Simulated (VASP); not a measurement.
# Ag2BiS2Cl4 (a cell with a defect) in VASP: single point with r2SCAN

Aim: the single point of Ag2BiS2Cl4 (a cell with a defect) with r2SCAN.

Everything below comes from runs of VASP 6.6.1. Logs are shortened: lines on timing, memory, paths and dates and some standing lists are left out, and cuts for length are marked.

## Step 1: The cell of the first run

The cell holds a defect, 9 atoms: a = 3.999 Å, b = 7.199 Å, c = 8.873 Å, α = 89.54°, β = 90.18°, γ = 73.90°.

## Step 2: Single point, r2SCAN

POSCAR

```
Ag2BiS2Cl4
1.0
    3.9985020000      0.0008640000      0.0062370000
    1.9977590000     -6.9165660000     -0.0285600000
   -0.0138590000     -0.0407710000     -8.8733620000
Cl Bi Ag S
4 1 2 2
Direct
    0.3392660000      0.3005610000      0.4396410000
    0.6831360000      0.6637560000      0.9267170000
    0.6665360000      0.6765110000      0.5625400000
    0.3471780000      0.3364970000      0.0607380000
    0.7361500000      0.5640660000      0.2564300000
    0.0103410000      0.9609210000      0.5108390000
    0.0495210000      0.0086340000      0.9850860000
    0.9797210000      0.1403360000      0.7525150000
    0.0429230000      0.8643130000      0.2401890000
```

INCAR.step1

```
SYSTEM = Ag2BiS2Cl4
  PREC = Accurate
  ENCUT = 520
  ISMEAR = 1
  SIGMA = 0.1085
  LREAL = .FALSE.
  LASPH = .TRUE.
  NELM = 100
  NBANDS = 48
  GGA = PE
  ALGO = Normal
  EDIFF = 1E-4
  LWAVE = .TRUE.
  LCHARG = .FALSE.
```

INCAR.step2

```
SYSTEM = Ag2BiS2Cl4
  PREC = Accurate
  ENCUT = 520
  EDIFF = 1E-6
  ISMEAR = 1
  SIGMA = 0.1085
  LREAL = .FALSE.
  LASPH = .TRUE.
  NELM = 100
  ALGO = Normal
  ISIF = 2
  LWAVE = .FALSE.
  LCHARG = .FALSE.
  METAGGA = R2SCAN
  LMIXTAU = .TRUE.
  NBANDS = 48
  ISTART = 1
```

KPOINTS

```
Automatic mesh
0
Gamma
  5 3 2
  0 0 0.5
```

Potentials or basis: VASP PAW PBE potentials, release 64 (Cl, Bi_d, Ag, S).

Launch:

```bash
$ cat potpaw_PBE.64/Cl/POTCAR potpaw_PBE.64/Bi_d/POTCAR potpaw_PBE.64/Ag/POTCAR potpaw_PBE.64/S/POTCAR > POTCAR
$ cp INCAR.step1 INCAR
$ mpirun -np 1 vasp_std > vasp.out
$ cp INCAR.step2 INCAR
$ mpirun -np 1 vasp_std > vasp.out
```

OUTCAR:

```text
SYSTEM = Ag2BiS2Cl4
   PREC = Accurate
   ENCUT = 520
   EDIFF = 1E-6
   ISMEAR = 1
   LREAL = .FALSE.
   LASPH = .TRUE.
   NELM = 100
   ISIF = 2
   METAGGA = R2SCAN
   ISTART = 1

 ion  position               nearest neighbor table
   1  0.339  0.301  0.440-   5 3.07   5 3.22
   2  0.683  0.664  0.927-   5 3.00   7 3.06
   3  0.667  0.677  0.563-   6 2.80   5 2.83   6 2.88
   4  0.347  0.336  0.061-   7 3.00   5 3.09   5 3.09
   5  0.736  0.564  0.256-   9 2.77   3 2.83   2 3.00   9 3.01   1 3.07   4 3.09   4 3.09   1 3.22

   6  0.010  0.961  0.511-   8 2.50   9 2.50   3 2.80   3 2.88
   7  0.050  0.009  0.985-   8 2.25   9 2.49   4 3.00   2 3.06
   8  0.980  0.140  0.753-   7 2.25   6 2.50
   9  0.043  0.864  0.240-   7 2.49   6 2.50   5 2.77   5 3.01

  LATTYP: Found a triclinic cell.
 ALAT       =     7.1993570496
 B/A-ratio  =     2.2733578790
 C/A-ratio  =     0.5553977848
 COS(alpha) =     0.0013219920
 COS(beta)  =     0.2772771824
 COS(gamma) =     0.8077060500

  Lattice vectors:

 A1 = (  -1.9977590000,   6.9165660000,   0.0285600000)
 A2 = (  -0.0108750000,  13.7932250000,  -8.8100050000)
 A3 = (  -3.9985020000,  -0.0008640000,  -0.0062370000)

Analysis of symmetry for initial positions (statically):
=====================================================================
 Subroutine PRICEL returns:
 Original cell was already a primitive cell.

 Routine SETGRP: Setting up the symmetry group for a
 triclinic supercell.

 Subroutine GETGRP returns: Found  1 space group operations
 (whereof  1 operations were pure point group operations)
 out of a pool of  2 trial point group operations.

The static configuration has the point symmetry C_1 .

Analysis of symmetry for dynamics (positions and initial velocities):
=====================================================================
 Subroutine PRICEL returns:
 Original cell was already a primitive cell.

 Routine SETGRP: Setting up the symmetry group for a
 triclinic supercell.

 Subroutine GETGRP returns: Found  1 space group operations
 (whereof  1 operations were pure point group operations)
 out of a pool of  2 trial point group operations.

The dynamic configuration has the point symmetry C_1 .

 Subroutine INISYM returns: Found  1 space group operations
 (whereof  1 operations are pure point group operations),
 and found     1 'primitive' translations

----------------------------------------------------------------------------------------

                                     Primitive cell

  volume of cell :     245.4104

  direct lattice vectors                    reciprocal lattice vectors
     3.998502000  0.000864000  0.006237000     0.250079178  0.072235061 -0.000722493
     1.997759000 -6.916566000 -0.028560000     0.000030204 -0.144574436  0.000664238
    -0.013859000 -0.040771000 -8.873362000     0.000175681  0.000516104 -0.112699502

  length of vectors
     3.998506958  7.199357050  8.873466489     0.260303710  0.144575965  0.112700820

  position of ions in fractional coordinates (direct lattice)
     0.339266000  0.300561000  0.439641000
     0.683136000  0.663756000  0.926717000
     0.666536000  0.676511000  0.562540000
     0.347178000  0.336497000  0.060738000
     0.736150000  0.564066000  0.256430000
     0.010341000  0.960921000  0.510839000
     0.049521000  0.008634000  0.985086000
     0.979721000  0.140336000  0.752515000
     0.042923000  0.864313000  0.240189000

  ion indices of the primitive-cell ions
   primitive index   ion index
                 1           1
                 2           2
                 3           3
                 4           4
                 5           5
                 6           6
                 7           7
                 8           8
                 9           9

----------------------------------------------------------------------------------------

 KPOINTS: Automatic mesh

Automatic generation of k-mesh.
 Grid dimensions read from file:
 generate k-points for:    5    3    2

 Generating k-lattice:

  Cartesian coordinates                     Fractional coordinates (reciprocal lattice)
     0.050015836  0.014447012 -0.000144499     0.200000000 -0.000000000 -0.000000000
     0.000010068 -0.048191479  0.000221413    -0.000000000  0.333333333  0.000000000
     0.000087841  0.000258052 -0.056349751    -0.000000000 -0.000000000  0.500000000

  Length of vectors
     0.052060742  0.048191988  0.056350410

  Shift w.r.t. Gamma in fractional coordinates (k-lattice)
     0.000000000  0.000000000  0.500000000

 Subroutine IBZKPT returns following result:
 ===========================================

 Found     15 irreducible k-points:

 Following reciprocal coordinates:
            Coordinates               Weight
  0.000000  0.000000  0.250000      2.000000
  0.200000 -0.000000  0.250000      2.000000
  0.400000 -0.000000  0.250000      2.000000
 -0.400000  0.000000  0.250000      2.000000
 -0.200000  0.000000  0.250000      2.000000
  0.000000  0.333333  0.250000      2.000000
  0.200000  0.333333  0.250000      2.000000
  0.400000  0.333333  0.250000      2.000000
 -0.400000  0.333333  0.250000      2.000000
 -0.200000  0.333333  0.250000      2.000000
  0.000000 -0.333333  0.250000      2.000000
  0.200000 -0.333333  0.250000      2.000000
  0.400000 -0.333333  0.250000      2.000000
 -0.400000 -0.333333  0.250000      2.000000
 -0.200000 -0.333333  0.250000      2.000000
   k-points           NKPTS =     15   k-points in BZ     NKDIM =     15   number of bands    NBANDS=     48
   number of dos      NEDOS =    301   number of ions     NIONS =      9
   total plane-waves  NPLWV = 113400
   dimension x,y,z NGX =    30 NGY =   54 NGZ =   70
   dimension x,y,z NGXF=    60 NGYF=  108 NGZF=  140
   ions per type =               4   1   2   2
   NGX,Y,Z   is equivalent  to a cutoff of  12.47, 12.47, 13.11 a.u.
   NGXF,Y,Z  is equivalent  to a cutoff of  24.95, 24.94, 26.23 a.u.
 SYSTEM =  Ag2BiS2Cl4
   PREC   = accura    normal or accurate (medium, high low for compatibility)
   ISTART =      1    job   : 0-new  1-cont  2-samecut
   ICHARG =      0    charge: 1-file 2-atom 10-const
   ISPIN  =      1    spin polarized calculation?
   LNONCOLLINEAR =      F non collinear calculations
   LSORBIT =      F    spin-orbit coupling
   LASPH  =      T    aspherical Exc in radial PAW
   ENCUT  =  520.0 eV  38.22 Ry    6.18 a.u.   7.43 13.39 16.50*2*pi/ulx,y,z
   NELM   =    100;   NELMIN=  2; NELMDL=  0     # of ELM steps
   EDIFF  = 0.1E-05   stopping-criterion for ELM
   LREAL  =      F    real-space projection
   EDIFFG = 0.1E-04   stopping-criterion for IOM
   NSW    =      0    number of steps for IOM
   IBRION =     -1    ionic relax: 0-MD 1-quasi-New 2-CG
   NFREE  =      0    steps in history (QN), initial steepest desc. (CG)
   ISIF   =      2    stress and relaxation
   ISYM   =      2    0-nonsym 1-usesym 2-fastsym
   POTIM  = 0.5000    time-step for ionic-motion
   TEBEG  =    0.0;   TEEND  =   0.0 temperature during run
   PSTRESS=    0.0 pullay stress
   NELECT =      77.0000    total number of electrons
   NUPDOWN=      -1.0000    fix difference up-down
   EMIN   =  10.00;   EMAX   =-10.00  energy-range for DOS
   EFERMI =   0.00;   METHOD = LEGACY
   ISMEAR =     1;   SIGMA  =   0.11  broadening in eV -4-tet -1-fermi 0-gaus
   EFERMI_NEDOS =   21; number of points for ismear=-14 and -15
   IALGO  =     38    algorithm
   IMIX   =      4    mixing-type and parameters
     AMIX     =   0.40;   BMIX     =  1.00
     AMIX_MAG =   1.60;   BMIX_MAG =  1.00
  volume/ion in A,a.u.               =      27.27       184.01
  Fermi-wavevector in a.u.,A,eV,Ry     =   1.112434  2.102195 16.837325  1.237508
  Thomas-Fermi vector in A             =   2.249008
   LORBIT       =      0    0 simple, 1 ext, 2 COOP (PROOUT), +10 PAW based schemes
   METAGGA = R2SCAN    functional components
   LHFCALC =     F    Hartree Fock is set to
   AEXX    =    0.0000 exact exchange contribution
   IVDW    =     0    specifies the selected vdW correction
   LEPSILON=     F    determine dielectric tensor
   LRPA    =     F    only Hartree local field effects (RPA)
 non-spin polarized calculation
 Methfessel and Paxton  Order N= 1 SIGMA  =   0.11
  energy-cutoff  :      520.00
  volume of cell :      245.41
 maximum number of plane-waves:      6629
 NGX is ok and might be reduce to    30
   NGX = 15   NGY = 27   NGZ = 33

 number of electron      77.0000002 magnetization

 Free energy of the ion-electron system (eV)
  ---------------------------------------------------
  ext. energy  EPLUGINS =         0.00000000
  ---------------------------------------------------
  free energy    TOTEN  =      -143.26624644 eV

  energy without entropy =     -143.24980192  energy(sigma->0) =     -143.26076494

 E-fermi :   1.3910     XC(G=0):  -9.1909

 val. band max:        1.3826647809   @ k =   0.2000   0.3333   0.2500
 cond. band min:       1.3954758400   @ k =   0.2000  -0.3333   0.2500
 fundamental gap:      0.0128110592
 Fermi energy:         1.3910095839

 k-point     1 :       0.0000    0.0000    0.2500
  band No.  band energies     occupation
      1     -22.1845      2.00000
      2     -22.1568      2.00000
      3     -22.1424      2.00000
      4     -22.1287      2.00000
      5     -22.1245      2.00000
      6     -13.4505      2.00000
[... 40 lines left out ...]
     47       8.9273      0.00000
     48       9.5141      0.00000

 k-point     2 :       0.2000   -0.0000    0.2500
  band No.  band energies     occupation
      1     -22.1736      2.00000
      2     -22.1599      2.00000
      3     -22.1452      2.00000
      4     -22.1301      2.00000
      5     -22.1246      2.00000
      6     -13.3552      2.00000
[... 40 lines left out ...]
     47       9.2494      0.00000
     48       9.4512      0.00000

 k-point     3 :       0.4000   -0.0000    0.2500
  band No.  band energies     occupation
      1     -22.1654      2.00000
      2     -22.1633      2.00000
      3     -22.1449      2.00000
      4     -22.1295      2.00000
      5     -22.1245      2.00000
      6     -13.2070      2.00000
[... 40 lines left out ...]
     47       8.6166      0.00000
     48       9.3693      0.00000

 k-point     4 :      -0.4000    0.0000    0.2500
  band No.  band energies     occupation
      1     -22.1654      2.00000
      2     -22.1633      2.00000
      3     -22.1449      2.00000
      4     -22.1295      2.00000
      5     -22.1245      2.00000
      6     -13.2068      2.00000
[... 499 lines left out ...]
     47       8.5832      0.00000
     48       9.5540      0.00000

 k-point    14 :      -0.4000   -0.3333    0.2500
  band No.  band energies     occupation
      1     -22.1654      2.00000
      2     -22.1633      2.00000
      3     -22.1449      2.00000
      4     -22.1295      2.00000
      5     -22.1245      2.00000
      6     -13.2078      2.00000
[... 40 lines left out ...]
     47       8.5974      0.00000
     48       9.3348      0.00000

 k-point    15 :      -0.2000   -0.3333    0.2500
  band No.  band energies     occupation
      1     -22.1736      2.00000
      2     -22.1599      2.00000
      3     -22.1453      2.00000
      4     -22.1300      2.00000
      5     -22.1246      2.00000
      6     -13.3465      2.00000
[... 40 lines left out ...]
     47       9.1577      0.00000
     48       9.4053      0.00000

------------------------ aborting loop because EDIFF is reached ----------------------------------------

  FORCE on cell =-STRESS in cart. coord.  units (eV):
  Direction    XX          YY          ZZ          XY          YZ          ZX
  --------------------------------------------------------------------------------------
  -------------------------------------------------------------------------------------
  Total       -6.8538979     -9.4073420     -5.8487153     -0.3897249     -0.9072104     -0.0514943
  in kB      -44.7461076    -61.4164295    -38.1837090     -2.5443437     -5.9227805     -0.3361836
  external PRESSURE =     -48.1154154 kB  Pullay stress =       0.0000000 kB

 VOLUME and BASIS-vectors are now :
 -----------------------------------------------------------------------------
  energy-cutoff  :      520.00
  volume of cell :      245.41
      direct lattice vectors                 reciprocal lattice vectors
     3.998502000  0.000864000  0.006237000     0.250079178  0.072235061 -0.000722493
     1.997759000 -6.916566000 -0.028560000     0.000030204 -0.144574436  0.000664238
    -0.013859000 -0.040771000 -8.873362000     0.000175681  0.000516104 -0.112699502

 POSITION                                       TOTAL-FORCE (eV/Angst)
 -----------------------------------------------------------------------------------
      1.95091     -2.09648     -3.90756        -0.080435      0.134178      0.160143
      4.04470     -4.62811     -8.23779        -0.097085     -1.000020     -0.891893
      4.00886     -4.70149     -5.00679         0.024432     -0.700615      0.732399
      2.05959     -2.32958     -0.54640        -0.178866      0.498476     -0.152733
      4.06681     -3.91122     -2.28691        -0.007586     -0.312119      0.380848
      1.95396     -6.66709     -4.56024         0.137043     -0.306272     -0.332527
      0.20161     -0.09984     -8.74096        -0.042440      0.881838     -0.783280
      4.18734     -1.00048     -6.67524        -0.086215      0.008404      1.176566
      1.89499     -5.98783     -2.15570         0.331151      0.796130     -0.289522
 -----------------------------------------------------------------------------------
    total drift:                                0.000291      0.001406     -0.000326

  FREE ENERGIE OF THE ION-ELECTRON SYSTEM (eV)
  ---------------------------------------------------
  free  energy   TOTEN  =      -143.2662464432 eV

  energy  without entropy=     -143.2498019250  energy(sigma->0) =     -143.26076494
```

Run time: 17 min. Hardware: 1 thread of AMD EPYC 7R43 (Zen 3), shared host; peak memory 0.41 GiB.

What came out:

| Item | Value |
| --- | --- |
| Free energy | -143.2662 eV |
| Pressure | -4.8 GPa |
| Largest force | 1.343 eV/Å |

Forces in eV/Å, atoms in the order of the input:
```
Cl  -0.080  0.134  0.160
Cl  -0.097 -1.000 -0.892
Cl   0.024 -0.701  0.732
Cl  -0.179  0.498 -0.153
Bi  -0.008 -0.312  0.381
Ag   0.137 -0.306 -0.333
Ag  -0.042  0.882 -0.783
S   -0.086  0.008  1.177
S    0.331  0.796 -0.290
```

Caveat: the PAW data sets were made with another functional, which shifts forces and pressure a little; spin-orbit coupling is left out, which moves the levels of the heavy elements; an odd number of electrons without spin polarisation forces a metal; a magnetic or distorted state may lie lower.
